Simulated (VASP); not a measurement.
# AlInAsP (Pmn2_1) in VASP: further runs

Runs on AlInAsP. Level: PBE. Tasks: single point.

Program: VASP 6.6.1. These are calculated values, not measurements. Logs are shortened: lines on timing, memory, paths and dates and some standing lists are left out, and cuts for length are marked.

### Step 1. The cell of the first run

Symmetry: Pmn2_1, No. 31, orthorhombic system. The conventional cell has a = 4.214 Å, b = 8.146 Å, c = 5.960 Å, α = 90.00°, β = 90.00°, γ = 90.00°. Al (site symmetry m) has 1 P at 2.38 Å and 3 As at 2.50 to 2.54 Å within 3.1 Å. Within 3.3 Å of As (site symmetry m) lie 3 Al at 2.50 to 2.54 Å and 1 In at 2.69 Å. In (site symmetry m) has 3 P at 2.59 to 2.60 Å and 1 As at 2.69 Å within 3.4 Å. Within 3.1 Å of P (site symmetry m) lie 1 Al at 2.38 Å and 3 In at 2.59 to 2.60 Å.

### Step 2. Single point, PBE

The input, INCAR:

```
SYSTEM = AlInAsP
PREC     = Accurate       ! precision mode
ENCUT    = 400            ! plane-wave cutoff, eV
EDIFF    = 1E-6           ! SCF threshold, eV
ISMEAR   = 0              ! smearing method
SIGMA    = 0.03           ! smearing width, eV
LREAL    = .FALSE.        ! projectors in reciprocal space
LASPH    = .TRUE.         ! aspherical terms in the spheres
NELM     = 120            ! most SCF steps
ALGO     = Normal         ! electronic algorithm
ISIF     = 2              ! what is computed and relaxed
LWAVE    = .FALSE.        ! write WAVECAR
LCHARG   = .TRUE.         ! write CHGCAR
GGA      = PE             ! functional
LELF     = .TRUE.         ! ELF
LVHAR    = .TRUE.       
NBANDS   = 36             ! bands
GGA_COMPAT= .FALSE.
```

The input, KPOINTS:

```
Automatic mesh
0
G
  6 4 4
  0 0 0
```

The input, POSCAR:

```
AlInAsP
1.0
    4.2141259796      0.0000000000      0.0000000000
    0.0000000000      5.9596741394      0.0000000000
    0.0000000000      0.0000000000      8.1457794454
Al As In P
2 2 2 2
Direct
    0.0000000000     -0.0081296456     -0.0028010150
    0.5000000000      0.4918703544      0.2455523940
    0.5000000000      0.2283249536      0.0069984609
    0.0000000000      0.7283249536      0.2357529182
    0.0000000000      0.0121266051      0.4923843932
    0.5000000000      0.5121266051      0.7503669859
    0.5000000000      0.2676780869      0.4875929742
    0.0000000000      0.7676780869      0.7551584049
```

Potentials or basis: VASP PAW PBE potentials, release 64 (Al, As, In_d, P).

Started as:

```sh
$ cat potpaw_PBE.64/Al/POTCAR potpaw_PBE.64/As/POTCAR potpaw_PBE.64/In_d/POTCAR potpaw_PBE.64/P/POTCAR > POTCAR
$ mpirun -np 1 vasp_std > vasp.out
```

OUTCAR:

```text
SYSTEM = AlInAsP
   PREC = Accurate
   ENCUT = 400
   EDIFF = 1E-6
   ISMEAR = 0
   LREAL = .FALSE.
   LASPH = .TRUE.
   NELM = 120
   ISIF = 2
   GGA = PE

 ion  position               nearest neighbor table
   1  0.000  0.992  0.997-   8 2.38   4 2.50   3 2.54   3 2.54
   2  0.500  0.492  0.246-   7 2.38   3 2.50   4 2.54   4 2.54
   3  0.500  0.228  0.007-   2 2.50   1 2.54   1 2.54   6 2.69
   4  0.000  0.728  0.236-   1 2.50   2 2.54   2 2.54   5 2.69
   5  0.000  0.012  0.492-   8 2.59   7 2.60   7 2.60   4 2.69
   6  0.500  0.512  0.750-   7 2.59   8 2.60   8 2.60   3 2.69
   7  0.500  0.268  0.488-   2 2.38   6 2.59   5 2.60   5 2.60
   8  0.000  0.768  0.755-   1 2.38   5 2.59   6 2.60   6 2.60

  LATTYP: Found a simple orthorhombic cell.
 ALAT       =     4.2141259796
 B/A-ratio  =     1.4142135684
 C/A-ratio  =     1.9329700832

  Lattice vectors:

 A1 = (   4.2141259796,   0.0000000000,   0.0000000000)
 A2 = (   0.0000000000,   5.9596741394,   0.0000000000)
 A3 = (   0.0000000000,   0.0000000000,   8.1457794454)

Analysis of symmetry for initial positions (statically):
=====================================================================
 Subroutine PRICEL returns:
 Original cell was already a primitive cell.

 Routine SETGRP: Setting up the symmetry group for a
 simple orthorhombic supercell.

 Subroutine GETGRP returns: Found  4 space group operations
 (whereof  2 operations were pure point group operations)
 out of a pool of  8 trial point group operations.

The static configuration has the point symmetry C_1h.
 The point group associated with its full space group is C_2v.

Analysis of symmetry for dynamics (positions and initial velocities):
=====================================================================
 Subroutine PRICEL returns:
 Original cell was already a primitive cell.

 Routine SETGRP: Setting up the symmetry group for a
 simple orthorhombic supercell.

 Subroutine GETGRP returns: Found  4 space group operations
 (whereof  2 operations were pure point group operations)
 out of a pool of  8 trial point group operations.

The dynamic configuration has the point symmetry C_1h.
 The point group associated with its full space group is C_2v.

 Subroutine INISYM returns: Found  4 space group operations
 (whereof  2 operations are pure point group operations),
 and found     1 'primitive' translations

----------------------------------------------------------------------------------------

                                     Primitive cell

  volume of cell :     204.5798

  direct lattice vectors                    reciprocal lattice vectors
     4.214125980  0.000000000  0.000000000     0.237297130  0.000000000  0.000000000
     0.000000000  5.959674139  0.000000000     0.000000000  0.167794409  0.000000000
     0.000000000  0.000000000  8.145779445     0.000000000  0.000000000  0.122762960

  length of vectors
     4.214125980  5.959674139  8.145779445     0.237297130  0.167794409  0.122762960

  position of ions in fractional coordinates (direct lattice)
     0.000000000  0.991870354  0.997198985
     0.500000000  0.491870354  0.245552394
     0.500000000  0.228324954  0.006998461
     0.000000000  0.728324954  0.235752918
     0.000000000  0.012126605  0.492384393
     0.500000000  0.512126605  0.750366986
     0.500000000  0.267678087  0.487592974
     0.000000000  0.767678087  0.755158405

  ion indices of the primitive-cell ions
   primitive index   ion index
                 1           1
                 2           2
                 3           3
                 4           4
                 5           5
                 6           6
                 7           7
                 8           8

----------------------------------------------------------------------------------------

 KPOINTS: Automatic mesh

Automatic generation of k-mesh.
 Grid dimensions read from file:
 generate k-points for:    6    4    4

 Generating k-lattice:

  Cartesian coordinates                     Fractional coordinates (reciprocal lattice)
     0.039549522  0.000000000  0.000000000     0.166666667  0.000000000  0.000000000
     0.000000000  0.041948602  0.000000000     0.000000000  0.250000000  0.000000000
     0.000000000  0.000000000  0.030690740     0.000000000  0.000000000  0.250000000

  Length of vectors
     0.039549522  0.041948602  0.030690740

  Shift w.r.t. Gamma in fractional coordinates (k-lattice)
     0.000000000  0.000000000  0.000000000

 Subroutine IBZKPT returns following result:
 ===========================================

 Found     36 irreducible k-points:

 Following reciprocal coordinates:
            Coordinates               Weight
  0.000000  0.000000  0.000000      1.000000
  0.166667  0.000000  0.000000      2.000000
  0.333333  0.000000  0.000000      2.000000
  0.500000  0.000000  0.000000      1.000000
  0.000000  0.250000  0.000000      2.000000
  0.166667  0.250000  0.000000      4.000000
[... 16 lines left out ...]
  0.333333  0.500000  0.250000      4.000000
  0.500000  0.500000  0.250000      2.000000
 [... further k-points ...]
   k-points           NKPTS =     36   k-points in BZ     NKDIM =     36   number of bands    NBANDS=     36
   number of dos      NEDOS =    301   number of ions     NIONS =      8
   total plane-waves  NPLWV =  60480
   dimension x,y,z NGX =    28 NGY =   40 NGZ =   54
   dimension x,y,z NGXF=    56 NGYF=   80 NGZF=  108
   ions per type =               2   2   2   2
   NGX,Y,Z   is equivalent  to a cutoff of  11.05, 11.16, 11.02 a.u.
   NGXF,Y,Z  is equivalent  to a cutoff of  22.09, 22.32, 22.04 a.u.
 SYSTEM =  AlInAsP
   PREC   = accura    normal or accurate (medium, high low for compatibility)
   ISTART =      0    job   : 0-new  1-cont  2-samecut
   ICHARG =      2    charge: 1-file 2-atom 10-const
   ISPIN  =      1    spin polarized calculation?
   LNONCOLLINEAR =      F non collinear calculations
   LSORBIT =      F    spin-orbit coupling
   LASPH  =      T    aspherical Exc in radial PAW
   ENCUT  =  400.0 eV  29.40 Ry    5.42 a.u.   6.87  9.72 13.28*2*pi/ulx,y,z
   NELM   =    120;   NELMIN=  2; NELMDL= -5     # of ELM steps
   EDIFF  = 0.1E-05   stopping-criterion for ELM
   LREAL  =      F    real-space projection
   EDIFFG = 0.1E-04   stopping-criterion for IOM
   NSW    =      0    number of steps for IOM
   IBRION =     -1    ionic relax: 0-MD 1-quasi-New 2-CG
   NFREE  =      0    steps in history (QN), initial steepest desc. (CG)
   ISIF   =      2    stress and relaxation
   ISYM   =      2    0-nonsym 1-usesym 2-fastsym
   POTIM  = 0.5000    time-step for ionic-motion
   TEBEG  =    0.0;   TEEND  =   0.0 temperature during run
   PSTRESS=    0.0 pullay stress
   NELECT =      52.0000    total number of electrons
   NUPDOWN=      -1.0000    fix difference up-down
   EMIN   =  10.00;   EMAX   =-10.00  energy-range for DOS
   EFERMI =   0.00;   METHOD = LEGACY
   ISMEAR =     0;   SIGMA  =   0.03  broadening in eV -4-tet -1-fermi 0-gaus
   EFERMI_NEDOS =   21; number of points for ismear=-14 and -15
   IALGO  =     38    algorithm
   IMIX   =      4    mixing-type and parameters
     AMIX     =   0.40;   BMIX     =  1.00
     AMIX_MAG =   1.60;   BMIX_MAG =  1.00
  volume/ion in A,a.u.               =      25.57       172.57
  Fermi-wavevector in a.u.,A,eV,Ry     =   1.037023  1.959689 14.631932  1.075417
  Thomas-Fermi vector in A             =   2.171441
   LORBIT       =      0    0 simple, 1 ext, 2 COOP (PROOUT), +10 PAW based schemes
   GGA     = PE    functional components
   LHFCALC =     F    Hartree Fock is set to
   AEXX    =    0.0000 exact exchange contribution
   IVDW    =     0    specifies the selected vdW correction
   LEPSILON=     F    determine dielectric tensor
   LRPA    =     F    only Hartree local field effects (RPA)
 non-spin polarized calculation
 Gauss-broadening in eV      SIGMA  =   0.03
  energy-cutoff  :      400.00
  volume of cell :      204.58
 maximum number of plane-waves:      3754
 NGX is ok and might be reduce to    28
   NGX = 13   NGY = 19   NGZ = 27

 number of electron      52.0000046 magnetization

 Free energy of the ion-electron system (eV)
  ---------------------------------------------------
  ext. energy  EPLUGINS =         0.00000000
  ---------------------------------------------------
  free energy    TOTEN  =       -35.66813053 eV

  energy without entropy =      -35.66813053  energy(sigma->0) =      -35.66813053

 E-fermi :   4.1416     XC(G=0):  -8.8993

 val. band max:        4.0074175104   @ k =   0.0000   0.0000   0.0000
 cond. band min:       4.8041657817   @ k =   0.0000   0.0000   0.0000
 fundamental gap:      0.7967482713
 Fermi energy:         4.1415500382

 k-point     1 :       0.0000    0.0000    0.0000
  band No.  band energies     occupation
      1     -10.2027      2.00000
      2     -10.1267      2.00000
      3     -10.1116      2.00000
      4     -10.0856      2.00000
      5     -10.0705      2.00000
      6     -10.0431      2.00000
[... 28 lines left out ...]
     35       9.2776      0.00000
     36       9.3202      0.00000

 k-point     2 :       0.1667    0.0000    0.0000
  band No.  band energies     occupation
      1     -10.1983      2.00000
      2     -10.1385      2.00000
      3     -10.1061      2.00000
      4     -10.0876      2.00000
      5     -10.0607      2.00000
      6     -10.0474      2.00000
[... 28 lines left out ...]
     35       8.4162      0.00000
     36       8.6400      0.00000

 k-point     3 :       0.3333    0.0000    0.0000
  band No.  band energies     occupation
      1     -10.1970      2.00000
      2     -10.1719      2.00000
      3     -10.0896      2.00000
      4     -10.0736      2.00000
      5     -10.0541      2.00000
      6     -10.0512      2.00000
[... 28 lines left out ...]
     35       9.3028      0.00000
     36       9.3422      0.00000
[... 742 lines left out ...]
 k-point    23 :       0.3333    0.5000    0.2500
  band No.  band energies     occupation
      1     -10.1764      2.00000
      2     -10.1764      2.00000
      3     -10.0864      2.00000
      4     -10.0864      2.00000
      5     -10.0660      2.00000
      6     -10.0660      2.00000
[... 28 lines left out ...]
     35       9.1693      0.00000
     36       9.1694      0.00000

 k-point    24 :       0.5000    0.5000    0.2500
  band No.  band energies     occupation
      1     -10.1846      2.00000
      2     -10.1846      2.00000
      3     -10.0852      2.00000
      4     -10.0852      2.00000
      5     -10.0601      2.00000
      6     -10.0601      2.00000
[... 28 lines left out ...]
     35       9.1100      0.00000
     36       9.1100      0.00000

 [... further k-points ...]
[... 5 lines left out ...]
  --------------------------------------------------------------------------------------
  -------------------------------------------------------------------------------------
  Total       -3.5376102     -2.8056361     -0.0090292      0.0000000      0.0000000      0.0000000
  in kB      -27.7049831    -21.9724884     -0.0707125      0.0000000      0.0000000      0.0000000
  external PRESSURE =     -16.5827280 kB  Pullay stress =       0.0000000 kB

 VOLUME and BASIS-vectors are now :
 -----------------------------------------------------------------------------
  energy-cutoff  :      400.00
  volume of cell :      204.58
      direct lattice vectors                 reciprocal lattice vectors
     4.214125980  0.000000000  0.000000000     0.237297130  0.000000000  0.000000000
     0.000000000  5.959674139  0.000000000     0.000000000  0.167794409  0.000000000
     0.000000000  0.000000000  8.145779445     0.000000000  0.000000000  0.122762960

 POSITION                                       TOTAL-FORCE (eV/Angst)
 -----------------------------------------------------------------------------------
      0.00000      5.91122      8.12296         0.000000     -0.003025     -0.010049
      2.10706      2.93139      2.00022         0.000000     -0.003025      0.010049
      2.10706      1.36074      0.05701         0.000000     -0.003326     -0.007748
      0.00000      4.34058      1.92039         0.000000     -0.003326      0.007748
      0.00000      0.07227      4.01085         0.000000      0.003830      0.001722
      2.10706      3.05211      6.11232         0.000000      0.003830     -0.001722
      2.10706      1.59527      3.97182         0.000000      0.002522      0.000459
      0.00000      4.57511      6.15135         0.000000      0.002522     -0.000459
 -----------------------------------------------------------------------------------
    total drift:                                0.000000      0.001184      0.000038

  FREE ENERGIE OF THE ION-ELECTRON SYSTEM (eV)
  ---------------------------------------------------
  free  energy   TOTEN  =       -35.6681305308 eV

  energy  without entropy=      -35.6681305308  energy(sigma->0) =      -35.66813053
```

Run time: 5.2 min. Hardware: 1 thread of Intel Xeon 8259CL, shared host; peak memory 0.34 GiB.

Results:

| Property | Result |
| --- | --- |
| Free energy | -35.6681 eV |
| Pressure | -1.7 GPa |
| Largest force | 0.010 eV/Å |
| Band gap on the k mesh | 0.80 eV |

Forces in eV/Å, atoms in the order of the input:
```
Al   0.000 -0.003 -0.010
Al   0.000 -0.003  0.010
As   0.000 -0.003 -0.008
As   0.000 -0.003  0.008
In   0.000  0.004  0.002
In   0.000  0.004 -0.002
P    0.000  0.003  0.000
P    0.000  0.003  0.000
```

Caveat: semilocal functionals underestimate gaps, and a narrow one can read as zero; spin-orbit coupling is left out, which moves the levels of the heavy elements.

(Continued in part 2 of 2.)
